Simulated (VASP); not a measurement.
# SnTe in VASP: further runs

Runs on SnTe. Level: PBE+D3(BJ). Tasks: single point.

Program: VASP 6.6.1. These are calculated values, not measurements. Logs are shortened: lines on timing, memory, paths and dates and some standing lists are left out, and cuts for length are marked.

## 1. The cell of the first run

The cell holds a slab with vacuum, 4 atoms: a = 4.321 Å, b = 4.321 Å, c = 21.241 Å, α = 90.00°, β = 90.00°, γ = 90.00°.

## 2. Single point, PBE+D3(BJ)

File INCAR:

```
SYSTEM = SnTe
ALGO     = Normal         ! electronic algorithm
DIPOL    = 0.5 0.5 0.500
EDIFF    = 1E-6           ! SCF threshold, eV
ENCUT    = 400            ! plane-wave cutoff, eV
GGA      = PE             ! functional
GGA_COMPAT= .FALSE.      
IDIPOL   = 3            
ISIF     = 2              ! what is computed and relaxed
ISMEAR   = 0              ! smearing method
IVDW     = 12             ! dispersion correction
LASPH    = .TRUE.         ! aspherical terms in the spheres
LCHARG   = .FALSE.        ! write CHGCAR
LDIPOL   = .TRUE.       
LREAL    = .FALSE.        ! projectors in reciprocal space
LWAVE    = .FALSE.        ! write WAVECAR
NBANDS   = 28             ! bands
NELM     = 120            ! most SCF steps
NELMDL   = -8           
PREC     = Accurate       ! precision mode
SIGMA    = 0.05           ! smearing width, eV
```

File KPOINTS:

```
k-points
0
G
  8 8 1
  0 0 0
```

File POSCAR:

```
SnTe
1.0
    4.3208000000      0.0000000000      0.0000000000
    0.0000000000      4.3208000000      0.0000000000
    0.0000000000      0.0000000000     21.2406001766
Sn Te
2 2
Direct
    0.0000000000      0.0000000000      0.5000000000
    0.5000000000      0.5000000000      0.5000000000
    0.0000000000      0.5000000000      0.5762831594
    0.5000000000      0.0000000000      0.4237168406
```

Potentials or basis: VASP PAW PBE potentials, release 64 (Sn_d, Te).

Run with:

```console
$ cat potpaw_PBE.64/Sn_d/POTCAR potpaw_PBE.64/Te/POTCAR > POTCAR
$ mpirun -np 1 vasp_std > vasp.out
```

OUTCAR:

```text
SYSTEM = SnTe
   EDIFF = 1E-6
   ENCUT = 400
   GGA = PE
   ISIF = 2
   ISMEAR = 0
   IVDW = 12
   LASPH = .TRUE.
   LREAL = .FALSE.
   NELM = 120
   NELMDL = -8
   PREC = Accurate
 IVDW          = 12

 ion  position               nearest neighbor table
   1  0.000  0.000  0.500-   3 2.70   4 2.70   3 2.70   4 2.70   2 3.06   2 3.06   2 3.06   2 3.06

   2  0.500  0.500  0.500-   3 2.70   4 2.70   4 2.70   3 2.70   1 3.06   1 3.06   1 3.06   1 3.06

   3  0.000  0.500  0.576-   1 2.70   2 2.70   1 2.70   2 2.70
   4  0.500  0.000  0.424-   1 2.70   2 2.70   2 2.70   1 2.70

  LATTYP: Found a simple tetragonal cell.
 ALAT       =     4.3208000000
 C/A-ratio  =     4.9158952455

  Lattice vectors:

 A1 = (   4.3208000000,   0.0000000000,   0.0000000000)
 A2 = (   0.0000000000,   4.3208000000,   0.0000000000)
 A3 = (   0.0000000000,   0.0000000000,  21.2406001766)

Analysis of symmetry for initial positions (statically):
=====================================================================
 Subroutine PRICEL returns:
 Original cell was already a primitive cell.

 Routine SETGRP: Setting up the symmetry group for a
 simple tetragonal supercell.

 Subroutine GETGRP returns: Found 16 space group operations
 (whereof  8 operations were pure point group operations)
 out of a pool of 16 trial point group operations.

The static configuration has the point symmetry D_2d.
 The point group associated with its full space group is D_4h.

Analysis of symmetry for dynamics (positions and initial velocities):
=====================================================================
 Subroutine PRICEL returns:
 Original cell was already a primitive cell.

 Routine SETGRP: Setting up the symmetry group for a
 simple tetragonal supercell.

 Subroutine GETGRP returns: Found 16 space group operations
 (whereof  8 operations were pure point group operations)
 out of a pool of 16 trial point group operations.

The dynamic configuration has the point symmetry D_2d.
 The point group associated with its full space group is D_4h.

 Subroutine INISYM returns: Found 16 space group operations
 (whereof  8 operations are pure point group operations),
 and found     1 'primitive' translations

----------------------------------------------------------------------------------------

                                     Primitive cell

  volume of cell :     396.5474

  direct lattice vectors                    reciprocal lattice vectors
     4.320800000  0.000000000  0.000000000     0.231438622  0.000000000  0.000000000
     0.000000000  4.320800000  0.000000000     0.000000000  0.231438622  0.000000000
     0.000000000  0.000000000 21.240600177     0.000000000  0.000000000  0.047079649

  length of vectors
     4.320800000  4.320800000 21.240600177     0.231438622  0.231438622  0.047079649

  position of ions in fractional coordinates (direct lattice)
     0.000000000  0.000000000  0.500000000
     0.500000000  0.500000000  0.500000000
     0.000000000  0.500000000  0.576283159
     0.500000000  0.000000000  0.423716841

  ion indices of the primitive-cell ions
   primitive index   ion index
                 1           1
                 2           2
                 3           3
                 4           4

----------------------------------------------------------------------------------------

 KPOINTS: k-points

Automatic generation of k-mesh.
 Grid dimensions read from file:
 generate k-points for:    8    8    1

 Generating k-lattice:

  Cartesian coordinates                     Fractional coordinates (reciprocal lattice)
     0.028929828  0.000000000  0.000000000     0.125000000  0.000000000  0.000000000
     0.000000000  0.028929828  0.000000000     0.000000000  0.125000000  0.000000000
     0.000000000  0.000000000  0.047079649     0.000000000  0.000000000  1.000000000

  Length of vectors
     0.028929828  0.028929828  0.047079649

  Shift w.r.t. Gamma in fractional coordinates (k-lattice)
     0.000000000  0.000000000  0.000000000

 Subroutine IBZKPT returns following result:
 ===========================================

 Found     15 irreducible k-points:

 Following reciprocal coordinates:
            Coordinates               Weight
  0.000000  0.000000  0.000000      1.000000
  0.125000  0.000000  0.000000      4.000000
  0.250000  0.000000  0.000000      4.000000
  0.375000  0.000000  0.000000      4.000000
  0.500000  0.000000  0.000000      2.000000
  0.125000  0.125000  0.000000      4.000000
  0.250000  0.125000  0.000000      8.000000
  0.375000  0.125000  0.000000      8.000000
  0.500000  0.125000  0.000000      4.000000
  0.250000  0.250000  0.000000      4.000000
  0.375000  0.250000  0.000000      8.000000
  0.500000  0.250000  0.000000      4.000000
  0.375000  0.375000  0.000000      4.000000
  0.500000  0.375000  0.000000      4.000000
  0.500000  0.500000  0.000000      1.000000
   k-points           NKPTS =     15   k-points in BZ     NKDIM =     15   number of bands    NBANDS=     28
   number of dos      NEDOS =    301   number of ions     NIONS =      4
   total plane-waves  NPLWV = 109760
   dimension x,y,z NGX =    28 NGY =   28 NGZ =  140
   dimension x,y,z NGXF=    56 NGYF=   56 NGZF=  280
   ions per type =               2   2
   NGX,Y,Z   is equivalent  to a cutoff of  10.77, 10.77, 10.96 a.u.
   NGXF,Y,Z  is equivalent  to a cutoff of  21.55, 21.55, 21.92 a.u.
 SYSTEM =  SnTe
   PREC   = accura    normal or accurate (medium, high low for compatibility)
   ISTART =      0    job   : 0-new  1-cont  2-samecut
   ICHARG =      2    charge: 1-file 2-atom 10-const
   ISPIN  =      1    spin polarized calculation?
   LNONCOLLINEAR =      F non collinear calculations
   LSORBIT =      F    spin-orbit coupling
   LASPH  =      T    aspherical Exc in radial PAW
   ENCUT  =  400.0 eV  29.40 Ry    5.42 a.u.   7.05  7.05 34.64*2*pi/ulx,y,z
   NELM   =    120;   NELMIN=  2; NELMDL= -8     # of ELM steps
   EDIFF  = 0.1E-05   stopping-criterion for ELM
   LREAL  =      F    real-space projection
   EDIFFG = 0.1E-04   stopping-criterion for IOM
   NSW    =      0    number of steps for IOM
   IBRION =     -1    ionic relax: 0-MD 1-quasi-New 2-CG
   NFREE  =      0    steps in history (QN), initial steepest desc. (CG)
   ISIF   =      2    stress and relaxation
   ISYM   =      2    0-nonsym 1-usesym 2-fastsym
   POTIM  = 0.5000    time-step for ionic-motion
   TEBEG  =    0.0;   TEEND  =   0.0 temperature during run
   PSTRESS=    0.0 pullay stress
   NELECT =      40.0000    total number of electrons
   NUPDOWN=      -1.0000    fix difference up-down
   EMIN   =  10.00;   EMAX   =-10.00  energy-range for DOS
   EFERMI =   0.00;   METHOD = LEGACY
   ISMEAR =     0;   SIGMA  =   0.05  broadening in eV -4-tet -1-fermi 0-gaus
   EFERMI_NEDOS =   21; number of points for ismear=-14 and -15
   IALGO  =     38    algorithm
   IMIX   =      4    mixing-type and parameters
     AMIX     =   0.40;   BMIX     =  1.00
     AMIX_MAG =   1.60;   BMIX_MAG =  1.00
  volume/ion in A,a.u.               =      99.14       669.01
  Fermi-wavevector in a.u.,A,eV,Ry     =   0.762073  1.440109  7.901651  0.580755
  Thomas-Fermi vector in A             =   1.861453
   LORBIT       =      0    0 simple, 1 ext, 2 COOP (PROOUT), +10 PAW based schemes
   GGA     = PE    functional components
   LHFCALC =     F    Hartree Fock is set to
   AEXX    =    0.0000 exact exchange contribution
   IVDW    =    12    specifies the selected vdW correction
   LEPSILON=     F    determine dielectric tensor
   LRPA    =     F    only Hartree local field effects (RPA)
 non-spin polarized calculation
 Gauss-broadening in eV      SIGMA  =   0.05
  energy-cutoff  :      400.00
  volume of cell :      396.55
 maximum number of plane-waves:      7242
   NGX = 15   NGY = 15   NGZ = 69

 dipolmoment           0.000000      0.000000     -0.000000 electrons x Angstroem

 number of electron      40.0000043 magnetization

 dipolmoment           0.000000      0.000000      0.000000 electrons x Angstroem

 Free energy of the ion-electron system (eV)
  ---------------------------------------------------
  ext. energy  EPLUGINS =         0.00000000
  ---------------------------------------------------
  free energy    TOTEN  =        -8.85591711 eV

  energy without entropy =       -8.85355661  energy(sigma->0) =       -8.85473686

 E-fermi :   0.0665     XC(G=0):  -3.3369

 val. band max:        0.0059211463   @ k =   0.5000   0.5000   0.0000
 cond. band min:       0.1103620452   @ k =   0.2500   0.1250   0.0000
 fundamental gap:      0.1044408989
 Fermi energy:         0.0664859720

 k-point     1 :       0.0000    0.0000    0.0000
  band No.  band energies     occupation
      1     -22.8662      2.00000
      2     -22.8141      2.00000
      3     -22.6096      2.00000
      4     -22.6096      2.00000
      5     -22.6022      2.00000
      6     -22.4721      2.00000
[... 20 lines left out ...]
     27       3.8385      0.00000
     28       3.9141      0.00000

 k-point     2 :       0.1250    0.0000    0.0000
  band No.  band energies     occupation
      1     -22.8466      2.00000
      2     -22.7986      2.00000
      3     -22.6100      2.00000
      4     -22.6043      2.00000
      5     -22.5909      2.00000
      6     -22.4800      2.00000
[... 20 lines left out ...]
     27       3.1654      0.00000
     28       3.4753      0.00000

 k-point     3 :       0.2500    0.0000    0.0000
  band No.  band energies     occupation
      1     -22.7900      2.00000
      2     -22.7555      2.00000
      3     -22.6065      2.00000
      4     -22.5889      2.00000
      5     -22.5632      2.00000
      6     -22.5007      2.00000
[... 337 lines left out ...]
      3     -22.6666      2.00000
      4     -22.6666      2.00000
      5     -22.5858      2.00000
      6     -22.5858      2.00000
[... 20 lines left out ...]
     27       5.3573      0.00000
     28       5.3573      0.00000

 k-point    15 :       0.5000    0.5000    0.0000
  band No.  band energies     occupation
      1     -22.7108      2.00000
      2     -22.7108      2.00000
      3     -22.6738      2.00000
      4     -22.6738      2.00000
      5     -22.5840      2.00000
      6     -22.5840      2.00000
[... 20 lines left out ...]
     27       5.8899      0.00000
     28       5.8899      0.00000

------------------------ aborting loop because EDIFF is reached ----------------------------------------

 vacuum level on the upper side and lower side of the slab       (xc-potential included)        -0.177        -0.177

 Edisp (eV)   -1.19132

 E8    (eV) :    -0.5911

  FORCE on cell =-STRESS in cart. coord.  units (eV):
  Direction    XX          YY          ZZ          XY          YZ          ZX
  --------------------------------------------------------------------------------------
  -------------------------------------------------------------------------------------
  Total      23.19501    23.19501    16.60986     0.00000     0.00000    -0.00000
  in kB      93.71519    93.71519    67.10908     0.00000     0.00000    -0.00000
  external pressure =       84.85 kB  Pullay stress =        0.00 kB

 VOLUME and BASIS-vectors are now :
 -----------------------------------------------------------------------------
  energy-cutoff  :      400.00
  volume of cell :      396.55
      direct lattice vectors                 reciprocal lattice vectors
     4.320800000  0.000000000  0.000000000     0.231438622  0.000000000  0.000000000
     0.000000000  4.320800000  0.000000000     0.000000000  0.231438622  0.000000000
     0.000000000  0.000000000 21.240600177     0.000000000  0.000000000  0.047079649

 POSITION                                       TOTAL-FORCE (eV/Angst)
 -----------------------------------------------------------------------------------
      0.00000      0.00000     10.62030         0.000000      0.000000      0.000000
      2.16040      2.16040     10.62030        -0.000000      0.000000      0.000000
      0.00000      2.16040     12.24060        -0.000000     -0.000000      5.138509
      2.16040      0.00000      9.00000        -0.000000      0.000000     -5.138509
 -----------------------------------------------------------------------------------
    total drift:                                0.000000     -0.000000      0.000000

  FREE ENERGIE OF THE ION-ELECTRON SYSTEM (eV)
  ---------------------------------------------------
  free  energy   TOTEN  =       -10.0472337758 eV

  energy  without entropy=      -10.0448732741  energy(sigma->0) =      -10.04605352

 vacuum level on the upper side and lower side of the slab         3.307         3.307
```

It took 2.4 min on 1 thread of Intel Xeon 8481C, shared host; peak memory 0.38 GiB.

Results:

```
Free energy                : -10.0472 eV
Largest force              : 5.139 eV/Å
Band gap on the k mesh     : zero (bands 20 and 21 overlap by 0.69 eV)
Dispersion energy per atom : -0.298 eV
```

Forces in eV/Å, atoms in the order of the input:
```
Sn   0.000  0.000  0.000
Sn   0.000  0.000  0.000
Te   0.000  0.000  5.139
Te   0.000  0.000 -5.139
```

Caveat: spin-orbit coupling is left out, which moves the levels of the heavy elements.

## 3. Single point, PBE+D3(BJ)

This run uses another cell than the first one.

File INCAR:

```
PREC = Accurate ; ENCUT = 400
EDIFF = 1E-6 ; ISMEAR = 0
SIGMA = 0.05 ; LREAL = F
LASPH = T ; NELM = 120
ALGO = Normal ; ISIF = 2
LWAVE = F ; LCHARG = T
LDIPOL = T ; IDIPOL = 3
DIPOL = 0.5 0.5 0.500 ; GGA = PE
IVDW = 12 ; LELF = T
LVHAR = T ; LVACPOTAV = T
NBANDS = 28 ; GGA_COMPAT = F
NELMDL = -8
```

File KPOINTS:

```
Automatic mesh
0
Gamma
  8 8 1
```

File POSCAR:

```
SnTe
1.0
    5.5401330262      0.0000000000      0.0000000000
    0.0000000000      5.5401330262      0.0000000000
    0.0000000000      0.0000000000     21.2406001766
Sn Te
2 2
Direct
    0.0000000000      0.0000000000      0.4999999953
    0.5000000000      0.5000000000      0.4999999953
    0.0000000000      0.5000000000      0.5672022089
    0.5000000000      0.0000000000      0.4327978004
```

Potentials or basis: VASP PAW PBE potentials, release 64 (Sn_d, Te).

Run with:

```console
$ cat potpaw_PBE.64/Sn_d/POTCAR potpaw_PBE.64/Te/POTCAR > POTCAR
$ mpirun -np 1 vasp_std > vasp.out
```

OUTCAR:

```text
PREC = Accurate
   ENCUT = 400
   EDIFF = 1E-6
   ISMEAR = 0
   LREAL = F
   LASPH = T
   NELM = 120
   ISIF = 2
   GGA = PE
   IVDW = 12
   NELMDL = -8
 IVDW          = 12

 ion  position               nearest neighbor table
   1  0.000  0.000  0.500-   4 3.12   4 3.12   3 3.12   3 3.12
   2  0.500  0.500  0.500-   4 3.12   4 3.12   3 3.12   3 3.12
   3  0.000  0.500  0.567-   1 3.12   2 3.12   1 3.12   2 3.12
   4  0.500  0.000  0.433-   1 3.12   2 3.12   2 3.12   1 3.12

  LATTYP: Found a simple tetragonal cell.
 ALAT       =     5.5401330262
 C/A-ratio  =     3.8339512925
[... 661 lines left out ...]
  --------------------------------------------------------------------------------------
  -------------------------------------------------------------------------------------
  Total      -0.01855    -0.01855    -0.02185     0.00000     0.00000     0.00000
  in kB      -0.04560    -0.04560    -0.05369     0.00000     0.00000     0.00000
  external pressure =       -0.05 kB  Pullay stress =        0.00 kB

 VOLUME and BASIS-vectors are now :
 -----------------------------------------------------------------------------
  energy-cutoff  :      400.00
  volume of cell :      651.94
      direct lattice vectors                 reciprocal lattice vectors
     5.540133026  0.000000000  0.000000000     0.180501081  0.000000000  0.000000000
     0.000000000  5.540133026  0.000000000     0.000000000  0.180501081  0.000000000
     0.000000000  0.000000000 21.240600177     0.000000000  0.000000000  0.047079649

 POSITION                                       TOTAL-FORCE (eV/Angst)
 -----------------------------------------------------------------------------------
      0.00000      0.00000     10.62030         0.000000      0.000000      0.000000
      2.77007      2.77007     10.62030         0.000000     -0.000000      0.000000
      0.00000      2.77007     12.04772         0.000000      0.000000      0.006312
      2.77007      0.00000      9.19289         0.000000      0.000000     -0.006312
 -----------------------------------------------------------------------------------
    total drift:                                0.000000     -0.000000      0.000082

  FREE ENERGIE OF THE ION-ELECTRON SYSTEM (eV)
  ---------------------------------------------------
  free  energy   TOTEN  =       -14.7057108793 eV

  energy  without entropy=      -14.7008832355  energy(sigma->0) =      -14.70329706

 vacuum level on the upper side and lower side of the slab         2.189         2.189
```

OSZICAR:

```text
N       E                     dE             d eps       ncg     rms          rms(c)
DAV:   1     0.220330988921E+03    0.22033E+03   -0.14850E+04  1128   0.876E+02
DAV:   2     0.795063616111E+01   -0.21238E+03   -0.20883E+03  1008   0.221E+02
DAV:   3    -0.133913663615E+02   -0.21342E+02   -0.21049E+02  1068   0.819E+01
DAV:   4    -0.142080122518E+02   -0.81665E+00   -0.81391E+00  1048   0.183E+01
[... 13 lines left out ...]
DAV:  18    -0.139623259531E+02   -0.80608E-04   -0.70881E-06   764   0.752E-03    0.260E-03
DAV:  19    -0.139623397474E+02   -0.13794E-04   -0.82096E-07   752   0.285E-03    0.210E-03
DAV:  20    -0.139623460912E+02   -0.63437E-05   -0.19853E-07   732   0.209E-03    0.734E-04
DAV:  21    -0.139623490464E+02   -0.29553E-05   -0.11557E-07   680   0.923E-04    0.175E-04
DAV:  22    -0.139623499017E+02   -0.85526E-06   -0.25695E-08   572   0.490E-04
   1 F= -.14705711E+02 E0= -.14703297E+02  d E =-.482764E-02
```

It took 3.2 min on 1 thread of Intel Xeon 8481C, shared host; peak memory 0.53 GiB.

What came out:

| Quantity | Value |
| --- | --- |
| Free energy | -14.7057 eV |
| Largest force | 0.006 eV/Å |
| Band gap on the k mesh | zero (bands 20 and 21 overlap by 0.28 eV) |
| Dispersion energy per atom | -0.186 eV |

Forces on the atoms (eV/Å):
```
Sn   0.000  0.000  0.000
Sn   0.000  0.000  0.000
Te   0.000  0.000  0.006
Te   0.000  0.000 -0.006
```

Caveat: spin-orbit coupling is left out, which moves the levels of the heavy elements.

The gap in the log of VASP goes by the Fermi energy; the results here count the filled bands.